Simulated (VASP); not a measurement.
# Al (I4/mmm) in VASP: single point with PBEsol

Aim: the single point of Al with PBEsol.

Everything below comes from runs of VASP 6.6.1. Logs are shortened: lines on timing, memory, paths and dates and some standing lists are left out, and cuts for length are marked.

## 1. The cell of the first run

The structure is tetragonal, space group I4/mmm (No. 139). Conventional cell: a = 4.442 Å, b = 4.442 Å, c = 11.084 Å, α = 90.00°, β = 90.00°, γ = 90.00°. Within 3.6 Å of Al (site symmetry -4m2) lie 8 Al at 2.75 to 3.14 Å. Within 3.1 Å of Al (site symmetry 4mm) lie 5 Al at 2.31 to 2.75 Å.

## 2. Single point, PBEsol

Contents of INCAR:

```
PREC = Accurate
ENCUT = 500
EDIFF = 1E-6
ISMEAR = -1
SIGMA = 0.1
LREAL = False
LASPH = True
NELM = 120
ALGO = Normal
ISIF = 2
LWAVE = False
LCHARG = False
GGA = PS
NBANDS = 14
GGA_COMPAT = False
```

Contents of KPOINTS:

```
regular mesh
0
Gamma
  7 7 7
```

Contents of POSCAR:

```
Al
1.0
   -2.2212000000      2.2212000000      5.5418000000
    2.2212000000     -2.2212000000      5.5418000000
    2.2212000000      2.2212000000     -5.5418000000
Al
4
Direct
    0.7500000000      0.2500000000      0.5000000000
    0.2500000000      0.7500000000      0.5000000000
    0.3957180000      0.3957180000      0.0000000000
    0.6042820000      0.6042820000      0.0000000000
```

Potentials or basis: VASP PAW PBE potentials, release 64 (Al).

Launch:

```
$ cat potpaw_PBE.64/Al/POTCAR > POTCAR
$ mpirun -np 1 vasp_std > vasp.out
```

OUTCAR:

```text
PREC = Accurate
   ENCUT = 500
   EDIFF = 1E-6
   ISMEAR = -1
   LREAL = False
   LASPH = True
   NELM = 120
   ISIF = 2
   GGA = PS

 ion  position               nearest neighbor table
   1  0.750  0.250  0.500-   3 2.75   4 2.75   3 2.75   4 2.75   2 3.14   2 3.14   2 3.14   2 3.14

   2  0.250  0.750  0.500-   3 2.75   4 2.75   3 2.75   4 2.75   1 3.14   1 3.14   1 3.14   1 3.14

   3  0.396  0.396  0.000-   4 2.31   2 2.75   1 2.75   2 2.75   1 2.75
   4  0.604  0.604  0.000-   3 2.31   1 2.75   2 2.75   1 2.75   2 2.75

  LATTYP: Found a body centered tetragonal cell.
 ALAT       =     4.4424000000
 C/A-ratio  =     2.4949576805

  Lattice vectors:

 A1 = (  -2.2212000000,   2.2212000000,   5.5418000000)
 A2 = (   2.2212000000,  -2.2212000000,   5.5418000000)
 A3 = (   2.2212000000,   2.2212000000,  -5.5418000000)

Analysis of symmetry for initial positions (statically):
=====================================================================
 Subroutine PRICEL returns:
 Original cell was already a primitive cell.

 Routine SETGRP: Setting up the symmetry group for a
 body centered tetragonal supercell.

 Subroutine GETGRP returns: Found 16 space group operations
 (whereof 16 operations were pure point group operations)
 out of a pool of 16 trial point group operations.

The static configuration has the point symmetry D_4h.

Analysis of symmetry for dynamics (positions and initial velocities):
=====================================================================
 Subroutine PRICEL returns:
 Original cell was already a primitive cell.

 Routine SETGRP: Setting up the symmetry group for a
 body centered tetragonal supercell.

 Subroutine GETGRP returns: Found 16 space group operations
 (whereof 16 operations were pure point group operations)
 out of a pool of 16 trial point group operations.

The dynamic configuration has the point symmetry D_4h.

 Subroutine INISYM returns: Found 16 space group operations
 (whereof 16 operations are pure point group operations),
 and found     1 'primitive' translations

----------------------------------------------------------------------------------------

                                     Primitive cell

  volume of cell :     109.3670

  direct lattice vectors                    reciprocal lattice vectors
    -2.221200000  2.221200000  5.541800000     0.000000000  0.225103548  0.090223393
     2.221200000 -2.221200000  5.541800000     0.225103548  0.000000000  0.090223393
     2.221200000  2.221200000 -5.541800000     0.225103548  0.225103548  0.000000000
[... 95 lines left out ...]
   ISYM   =      2    0-nonsym 1-usesym 2-fastsym
   POTIM  = 0.5000    time-step for ionic-motion
   TEBEG  =    0.0;   TEEND  =   0.0 temperature during run
   PSTRESS=    0.0 pullay stress
   NELECT =      12.0000    total number of electrons
   NUPDOWN=      -1.0000    fix difference up-down
   EMIN   =  10.00;   EMAX   =-10.00  energy-range for DOS
   EFERMI =   0.00;   METHOD = LEGACY
   ISMEAR =    -1;   SIGMA  =   0.10  broadening in eV -4-tet -1-fermi 0-gaus
   EFERMI_NEDOS =   21; number of points for ismear=-14 and -15
   IALGO  =     38    algorithm
   IMIX   =      4    mixing-type and parameters
     AMIX     =   0.40;   BMIX     =  1.00
     AMIX_MAG =   1.60;   BMIX_MAG =  1.00
  volume/ion in A,a.u.               =      27.34       184.51
  Fermi-wavevector in a.u.,A,eV,Ry     =   0.783742  1.481058  8.357402  0.614252
  Thomas-Fermi vector in A             =   1.887733
   LORBIT       =      0    0 simple, 1 ext, 2 COOP (PROOUT), +10 PAW based schemes
   GGA     = PS    functional components
   LHFCALC =     F    Hartree Fock is set to
   AEXX    =    0.0000 exact exchange contribution
   IVDW    =     0    specifies the selected vdW correction
   LEPSILON=     F    determine dielectric tensor
   LRPA    =     F    only Hartree local field effects (RPA)
 non-spin polarized calculation
  energy-cutoff  :      500.00
  volume of cell :      109.37
 maximum number of plane-waves:      2796
   NGX = 23   NGY = 23   NGZ = 23

 number of electron      12.0000000 magnetization

 Free energy of the ion-electron system (eV)
  ---------------------------------------------------
  ext. energy  EPLUGINS =         0.00000000
  ---------------------------------------------------
  free energy    TOTEN  =       -13.98759655 eV

  energy without entropy =      -13.90790050  energy(sigma->0) =      -13.94774852

 E-fermi :   2.8711     XC(G=0):  -8.1108

 val. band max:        2.8513625325   @ k =   0.4286   0.0000   0.0000
 cond. band min:       2.8713706156   @ k =  -0.4286   0.4286   0.1429
 fundamental gap:      0.0200080832
 Fermi energy:         2.8710521874

 k-point     1 :       0.0000    0.0000    0.0000
  band No.  band energies     occupation
      1      -5.5023      2.00000
      2      -0.8462      2.00000
      3      -0.5531      2.00000
      4       1.8324      1.99994
      5       1.8324      1.99994
      6       2.3569      1.98837
      7       4.0659      0.00001
      8       4.0659      0.00001
      9       4.4694      0.00000
     10       5.2444      0.00000
     11       6.9595      0.00000
     12       9.0728      0.00000
     13       9.0908      0.00000
     14       9.0908      0.00000
[... 377 lines left out ...]
      1      -3.1338      2.00000
      2      -3.0445      2.00000
      3      -1.3073      2.00000
      4       0.5724      2.00000
      5       0.6936      2.00000
      6       2.0811      1.99926
      7       2.8714      0.99841
      8       5.1631      0.00000
      9       5.3769      0.00000
     10       6.2554      0.00000
     11       7.8424      0.00000
     12       8.2575      0.00000
     13       8.6595      0.00000
     14       9.1175      0.00000

 [... further k-points ...]
[... 5 lines left out ...]
  --------------------------------------------------------------------------------------
  -------------------------------------------------------------------------------------
  Total       -4.2364132     -4.2364132      4.4466453      0.0000000      0.0000000      0.0000000
  in kB      -62.0615647    -62.0615647     65.1413724      0.0000000      0.0000000      0.0000000
  external PRESSURE =     -19.6605856 kB  Pullay stress =       0.0000000 kB

 VOLUME and BASIS-vectors are now :
 -----------------------------------------------------------------------------
  energy-cutoff  :      500.00
  volume of cell :      109.37
      direct lattice vectors                 reciprocal lattice vectors
    -2.221200000  2.221200000  5.541800000     0.000000000  0.225103548  0.090223393
     2.221200000 -2.221200000  5.541800000     0.225103548  0.000000000  0.090223393
     2.221200000  2.221200000 -5.541800000     0.225103548  0.225103548  0.000000000

 POSITION                                       TOTAL-FORCE (eV/Angst)
 -----------------------------------------------------------------------------------
     -0.00000      2.22120      2.77090         0.000000      0.000000     -0.000000
      2.22120     -0.00000      2.77090         0.000000      0.000000      0.000000
      0.00000      0.00000      4.38598        -0.000000     -0.000000     -2.041961
      0.00000      0.00000      6.69762        -0.000000     -0.000000      2.041961
 -----------------------------------------------------------------------------------
    total drift:                                0.000000     -0.000000      0.000000

  FREE ENERGIE OF THE ION-ELECTRON SYSTEM (eV)
  ---------------------------------------------------
  free  energy   TOTEN  =       -13.9875965493 eV

  energy  without entropy=      -13.9079004965  energy(sigma->0) =      -13.94774852
```

Run time: 96 s. Hardware: 1 thread of Intel Xeon 6975P-C, shared host; peak memory 0.3 GiB.

Results:

```
Free energy            : -13.9876 eV
Pressure               : -2.0 GPa
Largest force          : 2.042 eV/Å
Band gap on the k mesh : zero (band 6 reaches 4.10 eV, above the bottom of band 7 at 1.96 eV)
```

Forces on the atoms (eV/Å):
```
Al   0.000  0.000  0.000
Al   0.000  0.000  0.000
Al   0.000  0.000 -2.042
Al   0.000  0.000  2.042
```

Caveat: the PAW data sets were made with another functional, which shifts forces and pressure a little.
